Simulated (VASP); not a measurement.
**NbC2: single point with PBE**

The system is NbC2.

```
CELL_PARAMETERS angstrom
2.59963 -2.66111 0.53209
2.59963 2.66111 0.53209
-0.51670 0.00000 5.95880
ATOMIC_POSITIONS crystal
Nb 0.42259 0.57741 0.25000
Nb 0.57741 0.42259 0.75000
C 0.52745 0.88823 0.91480
C 0.47255 0.11177 0.08520
C 0.11177 0.47255 0.58520
C 0.88823 0.52745 0.41480
```

- Program: VASP 6.6.1
- Task: single point
- Functional: PBE
- Potentials or basis: VASP PAW PBE potentials, release 64 (Nb_sv, C)
- Cutoff: 520 eV
- k mesh: 8 × 8 × 6
- Occupations: gaussian, width 0.1 eV
- Spin: no spin polarisation

* Pressure: -0.2 GPa
* Largest force: 0.099 eV/Å
* Band gap on the k mesh: zero (bands 21 and 22 overlap by 1.36 eV)

Forces in eV/Å, atoms in the order of the input:
```
Nb   0.000 -0.019  0.000
Nb   0.000  0.019  0.000
C   -0.028 -0.055 -0.077
C    0.028  0.055  0.077
C    0.028 -0.055  0.077
C   -0.028  0.055 -0.077
```

Stress tensor (GPa, compression positive):
```
-0.26  0.00  0.07
 0.00 -0.18  0.00
 0.07  0.00 -0.07
```

Levels at points of the mesh, in eV from the Fermi level:
```csv
k point,band 19,band 20,band 21,band 22,band 23,band 24
"(0.00, 0.00, 0.00)",-3.19,-2.68,0.50,0.82,2.53,2.75
"(0.50, 0.00, 0.00)",-2.72,-0.94,-0.13,0.34,0.99,1.64
"(0.50, 0.50, 0.00)",-3.04,-1.41,-0.95,0.61,0.75,0.76
"(0.00, 0.00, 0.50)",-2.54,-2.54,0.65,0.65,2.62,2.62
"(0.50, 0.00, 0.50)",-3.31,-1.06,-0.51,0.68,1.58,1.63
"(0.50, 0.50, 0.50)",-1.55,-1.55,-0.16,-0.16,0.69,0.69
```

It took 3.7 min on 1 thread of Intel(R) Xeon(R) Platinum 8375C CPU @ 2.90GHz (Ice Lake), with other jobs on the host, peak memory 0.34 GiB.
